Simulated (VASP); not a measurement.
# MgSe: single point with revPBE+D4

Crystal: MgSe.

```
CELL_PARAMETERS angstrom
3.74174 0.00000 0.00000
-1.87087 3.24044 0.00000
0.00000 0.00000 3.45430
ATOMIC_POSITIONS crystal
Mg 0.00000 0.00000 0.00000
Se 0.66667 0.33333 0.50000
```

```json
{
 "Program": "VASP 6.6.1",
 "Task": "single point",
 "Functional": "revPBE",
 "Dispersion": "D4",
 "Potentials or basis": "VASP PAW PBE potentials, release 64 (Mg, Se)",
 "Cutoff": "600 eV",
 "k mesh": "7 × 7 × 10",
 "Occupations": "fermi-dirac, width 0.05 eV",
 "Spin": "no spin polarisation",
 "Dipole correction": "no",
 "Further INCAR settings": "ALGO = Normal; EDIFF = 1e-06; NBANDS = 11"
}
```

The pressure is -0.2 GPa and the band gap on the k mesh is 0.71 eV (least direct gap 1.67 eV). The dispersion energy per atom is -0.506 eV.

Levels at points of the mesh, in eV from the valence-band top:
| k point | band 2 | band 3 | band 4 | band 5 | band 6 | band 7 |
| --- | --- | --- | --- | --- | --- | --- |
| (0.00, 0.00, 0.00) | -0.91 | -0.80 | -0.80 | 1.28 | 4.84 | 6.41 |
| (0.00, 0.00, 0.50) | -5.96 | 0.00 | 0.00 | 4.64 | 6.54 | 7.69 |

It took 31 s on 1 thread of Intel Xeon 8259CL (shared host), peak memory 0.18 GiB.

Caveat: the PAW data sets were made with another functional, which shifts forces and pressure a little; an odd mesh through Γ misses points on the zone boundary, where band edges can lie.
